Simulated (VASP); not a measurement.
# Ag in VASP: single point with PBE

Aim: the single point of Ag with PBE.

Program: VASP 6.6.1. These are calculated values, not measurements. Logs are shortened: lines on timing, memory, paths and dates and some standing lists are left out, and cuts for length are marked.

## (1) The cell of the first run

The cell holds a sublattice, 1 atom: a = 7.410 Å, b = 7.410 Å, c = 7.410 Å, α = 31.36°, β = 31.36°, γ = 31.36°.

## (2) Single point, PBE

Input file INCAR:

```
SYSTEM = Ag
PREC = Accurate ; ENCUT = 400
EDIFF = 1E-6 ; ISMEAR = 0
SIGMA = 0.1 ; LREAL = .False.
LASPH = .True. ; NELM = 120
ALGO = Normal ; ISIF = 2
LWAVE = .False. ; LCHARG = .True.
GGA = PE ; LELF = .True.
LVHAR = .True. ; NBANDS = 12
GGA_COMPAT = .False.
```

Input file KPOINTS:

```
Automatic mesh
0
Gamma
  9 9 9
  0 0 0
```

Input file POSCAR:

```
Ag
1.0
    2.0024571652      1.1561191833      7.0395548681
   -2.0024571652      1.1561191833      7.0395548681
    0.0000000000     -2.3122383667      7.0395548681
Ag
1
Direct
    0.8556560000      0.8556560000      0.8556560000
```

Potentials or basis: VASP PAW PBE potentials, release 64 (Ag).

Launch:

```console
cat potpaw_PBE.64/Ag/POTCAR > POTCAR
mpirun -np 1 vasp_std > vasp.out
```

OUTCAR:

```text
SYSTEM = Ag
   PREC = Accurate
   ENCUT = 400
   EDIFF = 1E-6
   ISMEAR = 0
   LREAL = .False.
   LASPH = .True.
   NELM = 120
   ISIF = 2
   GGA = PE

 ion  position               nearest neighbor table
   1  0.856  0.856  0.856-

  LATTYP: Found a trigonal (rhomboedric) cell.
 ALAT       =     7.4095734699
 COS(alpha) =     0.8539269666

  Lattice vectors:

 A1 = (   2.0024571652,   1.1561191833,   7.0395548681)
 A2 = (  -2.0024571652,   1.1561191833,   7.0395548681)
 A3 = (   0.0000000000,  -2.3122383667,   7.0395548681)

Analysis of symmetry for initial positions (statically):
=====================================================================
 Subroutine PRICEL returns:
 Original cell was already a primitive cell.

 Routine SETGRP: Setting up the symmetry group for a
 trigonal (rhombohedral) supercell.

 Subroutine GETGRP returns: Found 12 space group operations
 (whereof  6 operations were pure point group operations)
 out of a pool of 12 trial point group operations.

The static configuration has the point symmetry C_3v.
 The point group associated with its full space group is D_3d.

Analysis of symmetry for dynamics (positions and initial velocities):
=====================================================================
 Subroutine PRICEL returns:
 Original cell was already a primitive cell.

 Routine SETGRP: Setting up the symmetry group for a
 trigonal (rhombohedral) supercell.

 Subroutine GETGRP returns: Found 12 space group operations
 (whereof  6 operations were pure point group operations)
 out of a pool of 12 trial point group operations.

The dynamic configuration has the point symmetry C_3v.
 The point group associated with its full space group is D_3d.

 Subroutine INISYM returns: Found 12 space group operations
 (whereof  6 operations are pure point group operations),
 and found     1 'primitive' translations

----------------------------------------------------------------------------------------

                                     Primitive cell

  volume of cell :      97.7828

  direct lattice vectors                    reciprocal lattice vectors
     2.002457165  1.156119183  7.039554868     0.249693231  0.144160454  0.047351479
    -2.002457165  1.156119183  7.039554868    -0.249693231  0.144160454  0.047351479
     0.000000000 -2.312238367  7.039554868     0.000000000 -0.288320909  0.047351479
[... 87 lines left out ...]
   NFREE  =      0    steps in history (QN), initial steepest desc. (CG)
   ISIF   =      2    stress and relaxation
   ISYM   =      2    0-nonsym 1-usesym 2-fastsym
   POTIM  = 0.5000    time-step for ionic-motion
   TEBEG  =    0.0;   TEEND  =   0.0 temperature during run
   PSTRESS=    0.0 pullay stress
   NELECT =      11.0000    total number of electrons
   NUPDOWN=      -1.0000    fix difference up-down
   EMIN   =  10.00;   EMAX   =-10.00  energy-range for DOS
   EFERMI =   0.00;   METHOD = LEGACY
   ISMEAR =     0;   SIGMA  =   0.10  broadening in eV -4-tet -1-fermi 0-gaus
   EFERMI_NEDOS =   21; number of points for ismear=-14 and -15
   IALGO  =     38    algorithm
   IMIX   =      4    mixing-type and parameters
     AMIX     =   0.40;   BMIX     =  1.00
     AMIX_MAG =   1.60;   BMIX_MAG =  1.00
  volume/ion in A,a.u.               =      97.78       659.87
  Fermi-wavevector in a.u.,A,eV,Ry     =   0.790287  1.493426  8.497572  0.624554
  Thomas-Fermi vector in A             =   1.895599
   LORBIT       =      0    0 simple, 1 ext, 2 COOP (PROOUT), +10 PAW based schemes
   GGA     = PE    functional components
   LHFCALC =     F    Hartree Fock is set to
   AEXX    =    0.0000 exact exchange contribution
   IVDW    =     0    specifies the selected vdW correction
   LEPSILON=     F    determine dielectric tensor
   LRPA    =     F    only Hartree local field effects (RPA)
 non-spin polarized calculation
 Gauss-broadening in eV      SIGMA  =   0.10
  energy-cutoff  :      400.00
  volume of cell :       97.78
 maximum number of plane-waves:      1820
   NGX = 25   NGY = 25   NGZ = 25

 number of electron      10.9999996 magnetization

 Free energy of the ion-electron system (eV)
  ---------------------------------------------------
  ext. energy  EPLUGINS =         0.00000000
  ---------------------------------------------------
  free energy    TOTEN  =        -0.92456434 eV

  energy without entropy =       -0.91952707  energy(sigma->0) =       -0.92204570

 E-fermi :  -2.0655     XC(G=0):  -4.4214

 val. band max:       -2.0779732636   @ k =   0.4444   0.2222   0.0000
 cond. band min:      -2.0599059265   @ k =  -0.4444   0.3333   0.1111
 fundamental gap:      0.0180673371
 Fermi energy:        -2.0654819983

 k-point     1 :       0.0000    0.0000    0.0000
  band No.  band energies     occupation
      1      -5.5191      2.00000
      2      -5.4051      2.00000
      3      -5.4051      2.00000
      4      -5.2528      2.00000
      5      -5.2528      2.00000
      6      -3.9523      2.00000
      7       0.6311      0.00000
      8       2.2746      0.00000
      9       7.9072      0.00000
     10       7.9072      0.00000
     11       9.9984      0.00000
     12      10.1494      0.00000
[... 331 lines left out ...]
 k-point    24 :       0.4444    0.4444    0.0000
  band No.  band energies     occupation
      1      -5.5600      2.00000
      2      -5.4248      2.00000
      3      -5.2881      2.00000
      4      -5.2623      2.00000
      5      -5.1588      2.00000
      6      -1.4741      0.00000
      7       0.4530      0.00000
      8       2.4037      0.00000
      9       4.3334      0.00000
     10       5.4211      0.00000
     11       6.1393      0.00000
     12       7.7788      0.00000

 [... further k-points ...]

------------------------ aborting loop because EDIFF is reached ----------------------------------------

  FORCE on cell =-STRESS in cart. coord.  units (eV):
  Direction    XX          YY          ZZ          XY          YZ          ZX
  --------------------------------------------------------------------------------------
  -------------------------------------------------------------------------------------
  Total       -1.7947257     -1.7947257     -0.0633389      0.0000000      0.0000000      0.0000000
  in kB      -29.4067062    -29.4067062     -1.0378117      0.0000000      0.0000000      0.0000000
  external PRESSURE =     -19.9504080 kB  Pullay stress =       0.0000000 kB

 VOLUME and BASIS-vectors are now :
 -----------------------------------------------------------------------------
  energy-cutoff  :      400.00
  volume of cell :       97.78
      direct lattice vectors                 reciprocal lattice vectors
     2.002457165  1.156119183  7.039554868     0.249693231  0.144160454  0.047351479
    -2.002457165  1.156119183  7.039554868    -0.249693231  0.144160454  0.047351479
     0.000000000 -2.312238367  7.039554868     0.000000000 -0.288320909  0.047351479

 POSITION                                       TOTAL-FORCE (eV/Angst)
 -----------------------------------------------------------------------------------
      0.00000     -0.00000     18.07031         0.000000      0.000000      0.000000
 -----------------------------------------------------------------------------------
    total drift:                                0.000000     -0.000000     -0.000013

  FREE ENERGIE OF THE ION-ELECTRON SYSTEM (eV)
  ---------------------------------------------------
  free  energy   TOTEN  =        -0.9245643413 eV

  energy  without entropy=       -0.9195270666  energy(sigma->0) =       -0.92204570
```

stdout:

```text
POSCAR found type information on POSCAR Ag
 POSCAR found :  1 types and       1 ions
 scaLAPACK will be used
 LDA part: xc-table for (Slater+PW92), standard interpolation
 POSCAR, INCAR and KPOINTS ok, starting setup
 FFT: planning ... GRIDC
 FFT: planning ... GRID_SOFT
 FFT: planning ... GRID
 WAVECAR not read
 entering main loop
```

It took 3.7 min on 1 thread of Intel Xeon 8259CL, shared host; peak memory 0.34 GiB.

What came out:

- Free energy: -0.9246 eV
- Pressure: -2.0 GPa
- Band gap on the k mesh: zero (an odd number of electrons rules out a gap without spin polarisation)
